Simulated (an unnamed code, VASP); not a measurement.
**Al2O3 in VASP and in the unnamed code**

```
CELL_PARAMETERS angstrom
3.01748 0.00000 0.00000
-1.50874 2.61322 0.00000
0.00000 0.00000 7.57464
ATOMIC_POSITIONS crystal
Al 0.00000 0.00000 0.72205
Al 0.00000 0.00000 0.27795
O 0.00000 0.00000 0.50000
O 0.66667 0.33333 0.80055
O 0.33333 0.66667 0.19945
```

Alike in both runs: functional r2SCAN; k mesh 10 × 10 × 4; occupations fermi-dirac, width 0.05 eV; no spin polarisation.

```csv
,VASP,unnamed code
version,VASP 6.6.1,unnamed code
potentials or method,"VASP PAW PBE potentials, release 64 (Al, O)",unnamed-code PAW
plane-wave cutoff (eV),520,500
valence electrons in the cell,24,24
task,single point,band structure
```

|  | VASP | unnamed code | unnamed code less VASP |
| --- | --- | --- | --- |
| gap on the k mesh at the Fermi level (eV) | 2.95 | 2.96 | +0.003 |
| least direct gap on the mesh (eV) | 2.95 | 2.96 | +0.003 |
| pressure (GPa) | -5.6 | -5.5 | +0.08 |
| traceless stress, the component that is largest in VASP (GPa) | -0.25 | -0.59 | -0.343 |
| rms of the force components (eV/Å) | 0.156 | 0.156 | 0.0000 |

VASP's potentials were made for PBE, not for r2SCAN. Atom by atom the forces differ by 0.026 eV/Å (rms over components).

Run times:

|  | VASP | unnamed code |
| --- | --- | --- |
| wall time | not given | 9.9 s |
| run on | 1 core | 1 thread |
| processor | AMD EPYC 9R45 (Zen 5) | Intel Xeon at 2.3 GHz |
| launch command | `mpirun -np 1 vasp_std > vasp.out` | `dft run input.yaml --threads 1 --pin off --max-ram 3584MiB --backend cpu --events-out ev --progress --plain --runs-dir out` |

Each run was timed once on a host shared with other jobs, which can slow it. A run may also have computed things that aren't shown. The unnamed code was a development build. These times show the scale of the cost.
